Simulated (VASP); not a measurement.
# AcSb3 (Pm-3m) in VASP: notebook

AcSb3 is run at these levels: PBEsol; tasks: single point.

Everything below comes from runs of VASP 6.6.1. Logs are shortened: lines on timing, memory, paths and dates and some standing lists are left out, and cuts for length are marked.

## 1. The cell of the first run

Symmetry: Pm-3m, No. 221, cubic system. Conventional cell: a = 5.290 Å, b = 5.290 Å, c = 5.290 Å, α = 90.00°, β = 90.00°, γ = 90.00°. Within 4.9 Å of Ac (site symmetry m-3m) lie 12 Sb at 3.74 Å. Sb (site symmetry 4/mmm) has 4 Ac at 3.74 Å and 8 Sb at 3.74 Å within 4.9 Å.

## 2. Single point, PBEsol

INCAR reads:

```
SYSTEM = AcSb3
PREC     = Accurate       ! precision mode
ENCUT    = 520            ! plane-wave cutoff, eV
EDIFF    = 1E-7           ! SCF threshold, eV
ISMEAR   = 0              ! smearing method
SIGMA    = 0.05           ! smearing width, eV
LREAL    = .False.        ! projectors in reciprocal space
LASPH    = .True.         ! aspherical terms in the spheres
NELM     = 100            ! most SCF steps
ALGO     = Normal         ! electronic algorithm
ISIF     = 2              ! what is computed and relaxed
LWAVE    = .False.        ! write WAVECAR
LCHARG   = .False.        ! write CHGCAR
GGA      = PS             ! functional
NBANDS   = 21             ! bands
```

KPOINTS reads:

```
Automatic mesh
0
Gamma
  4 4 4
  0 0 0
```

POSCAR reads:

```
AcSb3
1.0
    5.2898012011      0.0000000000      0.0000000000
    0.0000000000      5.2898012011      0.0000000000
    0.0000000000      0.0000000000      5.2898012011
Ac Sb
1 3
Direct
    0.0000000000      0.0000000000      0.0000000000
    0.0000000000      0.5000000000      0.5000000000
    0.5000000000      0.5000000000      0.0000000000
    0.5000000000      0.0000000000      0.5000000000
```

Potentials or basis: VASP PAW PBE potentials, release 64 (Ac, Sb).

On the command line:

```sh
cat potpaw_PBE.64/Ac/POTCAR potpaw_PBE.64/Sb/POTCAR > POTCAR
mpirun -np 1 vasp_std > vasp.out
```

OUTCAR:

```text
SYSTEM = AcSb3
   PREC = Accurate
   ENCUT = 520
   EDIFF = 1E-7
   ISMEAR = 0
   LREAL = .False.
   LASPH = .True.
   NELM = 100
   ISIF = 2
   GGA = PS

 ion  position               nearest neighbor table
   1  0.000  0.000  0.000-
   2  0.000  0.500  0.500-   3 3.74   4 3.74   3 3.74   4 3.74   3 3.74   4 3.74   3 3.74   4 3.74

   3  0.500  0.500  0.000-   2 3.74   4 3.74   2 3.74   4 3.74   4 3.74   4 3.74   2 3.74   2 3.74

   4  0.500  0.000  0.500-   2 3.74   3 3.74   3 3.74   2 3.74   3 3.74   3 3.74   2 3.74   2 3.74

  LATTYP: Found a simple cubic cell.
 ALAT       =     5.2898012011

  Lattice vectors:

 A1 = (   5.2898012011,   0.0000000000,   0.0000000000)
 A2 = (   0.0000000000,   5.2898012011,   0.0000000000)
 A3 = (   0.0000000000,   0.0000000000,   5.2898012011)

Analysis of symmetry for initial positions (statically):
=====================================================================
 Subroutine PRICEL returns:
 Original cell was already a primitive cell.

 Routine SETGRP: Setting up the symmetry group for a
 simple cubic supercell.

 Subroutine GETGRP returns: Found 48 space group operations
 (whereof 48 operations were pure point group operations)
 out of a pool of 48 trial point group operations.

The static configuration has the point symmetry O_h .

Analysis of symmetry for dynamics (positions and initial velocities):
=====================================================================
 Subroutine PRICEL returns:
 Original cell was already a primitive cell.

 Routine SETGRP: Setting up the symmetry group for a
 simple cubic supercell.

 Subroutine GETGRP returns: Found 48 space group operations
 (whereof 48 operations were pure point group operations)
 out of a pool of 48 trial point group operations.

The dynamic configuration has the point symmetry O_h .

 Subroutine INISYM returns: Found 48 space group operations
 (whereof 48 operations are pure point group operations),
 and found     1 'primitive' translations

----------------------------------------------------------------------------------------

                                     Primitive cell

  volume of cell :     148.0192

  direct lattice vectors                    reciprocal lattice vectors
     5.289801201  0.000000000  0.000000000     0.189043021  0.000000000  0.000000000
     0.000000000  5.289801201  0.000000000     0.000000000  0.189043021  0.000000000
     0.000000000  0.000000000  5.289801201     0.000000000  0.000000000  0.189043021

  length of vectors
     5.289801201  5.289801201  5.289801201     0.189043021  0.189043021  0.189043021

  position of ions in fractional coordinates (direct lattice)
     0.000000000  0.000000000  0.000000000
     0.000000000  0.500000000  0.500000000
     0.500000000  0.500000000  0.000000000
     0.500000000  0.000000000  0.500000000

  ion indices of the primitive-cell ions
   primitive index   ion index
                 1           1
                 2           2
                 3           3
                 4           4

----------------------------------------------------------------------------------------

 KPOINTS: Automatic mesh

Automatic generation of k-mesh.
 Grid dimensions read from file:
 generate k-points for:    4    4    4

 Generating k-lattice:

  Cartesian coordinates                     Fractional coordinates (reciprocal lattice)
     0.047260755  0.000000000  0.000000000     0.250000000  0.000000000  0.000000000
     0.000000000  0.047260755  0.000000000     0.000000000  0.250000000  0.000000000
     0.000000000  0.000000000  0.047260755     0.000000000  0.000000000  0.250000000

  Length of vectors
     0.047260755  0.047260755  0.047260755

  Shift w.r.t. Gamma in fractional coordinates (k-lattice)
     0.000000000  0.000000000  0.000000000

 Subroutine IBZKPT returns following result:
 ===========================================

 Found     10 irreducible k-points:

 Following reciprocal coordinates:
            Coordinates               Weight
  0.000000  0.000000  0.000000      1.000000
  0.250000  0.000000  0.000000      6.000000
  0.500000  0.000000  0.000000      3.000000
  0.250000  0.250000  0.000000     12.000000
  0.500000  0.250000  0.000000     12.000000
  0.500000  0.500000  0.000000      3.000000
  0.250000  0.250000  0.250000      8.000000
  0.500000  0.250000  0.250000     12.000000
  0.500000  0.500000  0.250000      6.000000
  0.500000  0.500000  0.500000      1.000000
   k-points           NKPTS =     10   k-points in BZ     NKDIM =     10   number of bands    NBANDS=     21
   number of dos      NEDOS =    301   number of ions     NIONS =      4
   total plane-waves  NPLWV =  64000
   dimension x,y,z NGX =    40 NGY =   40 NGZ =   40
   dimension x,y,z NGXF=    80 NGYF=   80 NGZF=   80
   ions per type =               1   3
   NGX,Y,Z   is equivalent  to a cutoff of  12.57, 12.57, 12.57 a.u.
   NGXF,Y,Z  is equivalent  to a cutoff of  25.14, 25.14, 25.14 a.u.
 SYSTEM =  AcSb3
   PREC   = accura    normal or accurate (medium, high low for compatibility)
   ISTART =      0    job   : 0-new  1-cont  2-samecut
   ICHARG =      2    charge: 1-file 2-atom 10-const
   ISPIN  =      1    spin polarized calculation?
   LNONCOLLINEAR =      F non collinear calculations
   LSORBIT =      F    spin-orbit coupling
   LASPH  =      T    aspherical Exc in radial PAW
   ENCUT  =  520.0 eV  38.22 Ry    6.18 a.u.   9.84  9.84  9.84*2*pi/ulx,y,z
   NELM   =    100;   NELMIN=  2; NELMDL= -5     # of ELM steps
   EDIFF  = 0.1E-06   stopping-criterion for ELM
   LREAL  =      F    real-space projection
   EDIFFG = 0.1E-05   stopping-criterion for IOM
   NSW    =      0    number of steps for IOM
   IBRION =     -1    ionic relax: 0-MD 1-quasi-New 2-CG
   NFREE  =      0    steps in history (QN), initial steepest desc. (CG)
   ISIF   =      2    stress and relaxation
   ISYM   =      2    0-nonsym 1-usesym 2-fastsym
   POTIM  = 0.5000    time-step for ionic-motion
   TEBEG  =    0.0;   TEEND  =   0.0 temperature during run
   PSTRESS=    0.0 pullay stress
   NELECT =      26.0000    total number of electrons
   NUPDOWN=      -1.0000    fix difference up-down
   EMIN   =  10.00;   EMAX   =-10.00  energy-range for DOS
[... 5 lines left out ...]
     AMIX     =   0.40;   BMIX     =  1.00
     AMIX_MAG =   1.60;   BMIX_MAG =  1.00
  volume/ion in A,a.u.               =      37.00       249.72
  Fermi-wavevector in a.u.,A,eV,Ry     =   0.916839  1.732575 11.436982  0.840594
  Thomas-Fermi vector in A             =   2.041740
   LORBIT       =      0    0 simple, 1 ext, 2 COOP (PROOUT), +10 PAW based schemes
   GGA     = PS    functional components
   LHFCALC =     F    Hartree Fock is set to
   AEXX    =    0.0000 exact exchange contribution
   IVDW    =     0    specifies the selected vdW correction
   LEPSILON=     F    determine dielectric tensor
   LRPA    =     F    only Hartree local field effects (RPA)
 non-spin polarized calculation
 Gauss-broadening in eV      SIGMA  =   0.05
  energy-cutoff  :      520.00
  volume of cell :      148.02
 maximum number of plane-waves:      4013
 NGX is ok and might be reduce to    40
   NGX = 19   NGY = 19   NGZ = 19

 number of electron      26.0000002 magnetization

 Free energy of the ion-electron system (eV)
  ---------------------------------------------------
  ext. energy  EPLUGINS =         0.00000000
  ---------------------------------------------------
  free energy    TOTEN  =       -19.48614489 eV

  energy without entropy =      -19.47753346  energy(sigma->0) =      -19.48183918

 E-fermi :   5.7321     XC(G=0):  -9.3333

 val. band max:        5.4374428234   @ k =   0.2500   0.2500   0.0000
 cond. band min:       5.7322120753   @ k =   0.5000   0.2500   0.0000
 fundamental gap:      0.2947692519
 Fermi energy:         5.7321458672

 k-point     1 :       0.0000    0.0000    0.0000
  band No.  band energies     occupation
      1     -30.3758      2.00000
      2      -9.9998      2.00000
      3      -9.9998      2.00000
      4      -9.9998      2.00000
      5      -4.7591      2.00000
      6      -2.1346      2.00000
[... 13 lines left out ...]
     20       7.7638      0.00000
     21       7.7638      0.00000

 k-point     2 :       0.2500    0.0000    0.0000
  band No.  band energies     occupation
      1     -30.3755      2.00000
      2     -10.0443      2.00000
      3      -9.9947      2.00000
      4      -9.9947      2.00000
      5      -4.4401      2.00000
      6      -2.5866      2.00000
[... 13 lines left out ...]
     20       8.4797      0.00000
     21       8.4890      0.00000

 k-point     3 :       0.5000    0.0000    0.0000
  band No.  band energies     occupation
      1     -30.3752      2.00000
      2     -10.0875      2.00000
      3      -9.9897      2.00000
      4      -9.9897      2.00000
      5      -3.8002      2.00000
      6      -3.3540      2.00000
[... 13 lines left out ...]
     20       9.5356      0.00000
     21      10.0629      0.00000

 k-point     4 :       0.2500    0.2500    0.0000
  band No.  band energies     occupation
      1     -30.3752      2.00000
      2     -10.0398      2.00000
      3     -10.0321      2.00000
      4      -9.9899      2.00000
      5      -4.1646      2.00000
      6      -2.6127      2.00000
[... 13 lines left out ...]
     20       8.6955      0.00000
     21       8.8050      0.00000

 k-point     5 :       0.5000    0.2500    0.0000
  band No.  band energies     occupation
      1     -30.3749      2.00000
      2     -10.0761      2.00000
      3     -10.0275      2.00000
      4      -9.9850      2.00000
      5      -3.6321      2.00000
      6      -3.1710      2.00000
[... 13 lines left out ...]
     20       9.1814      0.00000
     21       9.9618      0.00000

 k-point     6 :       0.5000    0.5000    0.0000
  band No.  band energies     occupation
      1     -30.3746      2.00000
      2     -10.0646      2.00000
      3     -10.0646      2.00000
      4      -9.9803      2.00000
      5      -3.2550      2.00000
      6      -2.9666      2.00000
[... 13 lines left out ...]
     20       9.5786      0.00000
     21      10.0782      0.00000

 k-point     7 :       0.2500    0.2500    0.2500
  band No.  band energies     occupation
      1     -30.3749      2.00000
      2     -10.0349      2.00000
      3     -10.0246      2.00000
      4     -10.0246      2.00000
      5      -3.9310      2.00000
      6      -2.6103      2.00000
[... 13 lines left out ...]
     20       9.8773      0.00000
     21      10.1176      0.00000

 k-point     8 :       0.5000    0.2500    0.2500
  band No.  band energies     occupation
      1     -30.3746      2.00000
      2     -10.0653      2.00000
      3     -10.0231      2.00000
      4     -10.0170      2.00000
      5      -3.4850      2.00000
      6      -3.0889      2.00000
[... 13 lines left out ...]
     20       8.9489      0.00000
     21       9.6306      0.00000

 k-point     9 :       0.5000    0.5000    0.2500
  band No.  band energies     occupation
      1     -30.3743      2.00000
      2     -10.0545      2.00000
      3     -10.0545      2.00000
      4     -10.0126      2.00000
      5      -3.1562      2.00000
      6      -3.0064      2.00000
[... 13 lines left out ...]
     20       9.1983      0.00000
     21       9.4515      0.00000

 k-point    10 :       0.5000    0.5000    0.5000
  band No.  band energies     occupation
      1     -30.3740      2.00000
      2     -10.0444      2.00000
      3     -10.0444      2.00000
      4     -10.0444      2.00000
      5      -3.0465      2.00000
      6      -3.0465      2.00000
[... 13 lines left out ...]
     20       8.4206      0.00000
     21       8.5183      0.00000

------------------------ aborting loop because EDIFF is reached ----------------------------------------

  FORCE on cell =-STRESS in cart. coord.  units (eV):
  Direction    XX          YY          ZZ          XY          YZ          ZX
  --------------------------------------------------------------------------------------
  -------------------------------------------------------------------------------------
  Total       -8.6296058     -8.6296058     -8.6296058     -0.0000000     -0.0000000     -0.0000000
  in kB      -93.4078740    -93.4078740    -93.4078740     -0.0000000     -0.0000000     -0.0000000
  external PRESSURE =     -93.4078740 kB  Pullay stress =       0.0000000 kB

 VOLUME and BASIS-vectors are now :
 -----------------------------------------------------------------------------
  energy-cutoff  :      520.00
  volume of cell :      148.02
      direct lattice vectors                 reciprocal lattice vectors
     5.289801201  0.000000000  0.000000000     0.189043021  0.000000000  0.000000000
     0.000000000  5.289801201  0.000000000     0.000000000  0.189043021  0.000000000
     0.000000000  0.000000000  5.289801201     0.000000000  0.000000000  0.189043021

 POSITION                                       TOTAL-FORCE (eV/Angst)
 -----------------------------------------------------------------------------------
      0.00000      0.00000      0.00000         0.000000      0.000000      0.000000
      0.00000      2.64490      2.64490         0.000000      0.000000      0.000000
      2.64490      2.64490      0.00000         0.000000      0.000000      0.000000
      2.64490      0.00000      2.64490         0.000000      0.000000      0.000000
 -----------------------------------------------------------------------------------
    total drift:                                0.000000     -0.000000     -0.000000

  FREE ENERGIE OF THE ION-ELECTRON SYSTEM (eV)
  ---------------------------------------------------
  free  energy   TOTEN  =       -19.4861448868 eV

  energy  without entropy=      -19.4775334644  energy(sigma->0) =      -19.48183918
```

Run time: 33 s. Hardware: 1 thread of Intel Xeon Platinum 8488C (Sapphire Rapids), shared host; peak memory 0.25 GiB.

What came out:

- Free energy: -19.4861 eV
- Pressure: -9.3 GPa
- Band gap on the k mesh: zero (bands 13 and 14 overlap by 2.71 eV)

Caveat: the cell stands under tension; the PAW data sets were made with another functional, which shifts forces and pressure a little; spin-orbit coupling is left out, which moves the levels of the heavy elements.

## 3. Single point, PBEsol

This run uses another cell than the first one, of 28.40 Å³/atom.

INCAR reads:

```
SYSTEM = AcSb3
PREC = Accurate
ENCUT = 520
EDIFF = 1E-6
ISMEAR = 0
SIGMA = 0.05
LREAL = .False.
LASPH = .True.
NELM = 100
ALGO = Normal
ISIF = 2
LWAVE = .False.
LCHARG = .False.
GGA = PS
NBANDS = 21
```

KPOINTS reads:

```
Automatic mesh
0
Gamma
  6 6 6
  0 0 0
```

POSCAR reads:

```
AcSb3
1.0
    4.8431119009      0.0000000000      0.0000000000
    0.0000000000      4.8431119009      0.0000000000
    0.0000000000      0.0000000000      4.8431119009
Ac Sb
1 3
Direct
    0.0000000000      0.0000000000      0.0000000000
    0.0000000000      0.5000000000      0.5000000000
    0.5000000000      0.5000000000      0.0000000000
    0.5000000000      0.0000000000      0.5000000000
```

Potentials or basis: VASP PAW PBE potentials, release 64 (Ac, Sb).

On the command line:

```sh
cat potpaw_PBE.64/Ac/POTCAR potpaw_PBE.64/Sb/POTCAR > POTCAR
mpirun -np 1 vasp_std > vasp.out
```

OUTCAR:

```text
SYSTEM = AcSb3
   PREC = Accurate
   ENCUT = 520
   EDIFF = 1E-6
   ISMEAR = 0
   LREAL = .False.
   LASPH = .True.
   NELM = 100
   ISIF = 2
   GGA = PS

 ion  position               nearest neighbor table
   1  0.000  0.000  0.000-   2 3.42   3 3.42   4 3.42   2 3.42   4 3.42   2 3.42   3 3.42   2 3.42
                             3 3.42   4 3.42   4 3.42   3 3.42
   2  0.000  0.500  0.500-   1 3.42   3 3.42   4 3.42   1 3.42   3 3.42   1 3.42   4 3.42   1 3.42
                             3 3.42   4 3.42   3 3.42   4 3.42
   3  0.500  0.500  0.000-   1 3.42   2 3.42   4 3.42   2 3.42   4 3.42   1 3.42   4 3.42   4 3.42
                             1 3.42   2 3.42   2 3.42   1 3.42
   4  0.500  0.000  0.500-   1 3.42   2 3.42   3 3.42   1 3.42   3 3.42   2 3.42   3 3.42   3 3.42
[... 677 lines left out ...]
  Total        0.2291480      0.2291480      0.2291480      0.0000000      0.0000000     -0.0000000
  in kB        3.2318651      3.2318651      3.2318651      0.0000000      0.0000000     -0.0000000
  external PRESSURE =       3.2318651 kB  Pullay stress =       0.0000000 kB

 VOLUME and BASIS-vectors are now :
 -----------------------------------------------------------------------------
  energy-cutoff  :      520.00
  volume of cell :      113.60
      direct lattice vectors                 reciprocal lattice vectors
     4.843111901  0.000000000  0.000000000     0.206478814  0.000000000  0.000000000
     0.000000000  4.843111901  0.000000000     0.000000000  0.206478814  0.000000000
     0.000000000  0.000000000  4.843111901     0.000000000  0.000000000  0.206478814

 POSITION                                       TOTAL-FORCE (eV/Angst)
 -----------------------------------------------------------------------------------
      0.00000      0.00000      0.00000         0.000000      0.000000      0.000000
      0.00000      2.42156      2.42156         0.000000      0.000000      0.000000
      2.42156      2.42156      0.00000         0.000000      0.000000      0.000000
      2.42156      0.00000      2.42156         0.000000      0.000000      0.000000
 -----------------------------------------------------------------------------------
    total drift:                               -0.000000      0.000000      0.000000

  FREE ENERGIE OF THE ION-ELECTRON SYSTEM (eV)
  ---------------------------------------------------
  free  energy   TOTEN  =       -20.6437576804 eV

  energy  without entropy=      -20.6402352896  energy(sigma->0) =      -20.64199649
```

stdout:

```text
POSCAR found type information on POSCAR AcSb
 POSCAR found :  2 types and       4 ions
 scaLAPACK will be used
 -----------------------------------------------------------------------------
|                                                                             |
|                                                                             |
|     You enforced a specific xc type in the INCAR file but a different       |
|     I HOPE YOU KNOW WHAT YOU ARE DOING!                                     |
|                                                                             |
 -----------------------------------------------------------------------------

 LDA part: xc-table for (Slater+PW92), standard interpolation
 POSCAR, INCAR and KPOINTS ok, starting setup
 FFT: planning ... GRIDC
 FFT: planning ... GRID_SOFT
 FFT: planning ... GRID
 WAVECAR not read
 entering main loop
```

It took 40 s on 1 thread of Intel Xeon Platinum 8488C (Sapphire Rapids), shared host; peak memory 0.24 GiB.

Results:

```yaml
Free_energy: -20.6438 eV
Pressure: 0.3 GPa
Band_gap_on_the_k_mesh: zero (bands 13 and 14 overlap by 3.20 eV)
```

Levels at points of the mesh, in eV from the Fermi level:
```tsv
k point	band 11	band 12	band 13	band 14	band 15	band 16
(0.00, 0.00, 0.00)	-0.34	-0.34	-0.34	1.37	1.37	1.38
(0.50, 0.00, 0.00)	-1.52	-1.25	-1.25	-0.65	1.37	1.37
(0.50, 0.50, 0.00)	-2.48	-1.51	-0.78	-0.78	1.67	2.38
(0.50, 0.50, 0.50)	-3.34	1.43	2.42	2.42	2.42	3.41
```

Caveat: the PAW data sets were made with another functional, which shifts forces and pressure a little; spin-orbit coupling is left out, which moves the levels of the heavy elements.

The gap in the log of VASP goes by the Fermi energy; the results here count the filled bands.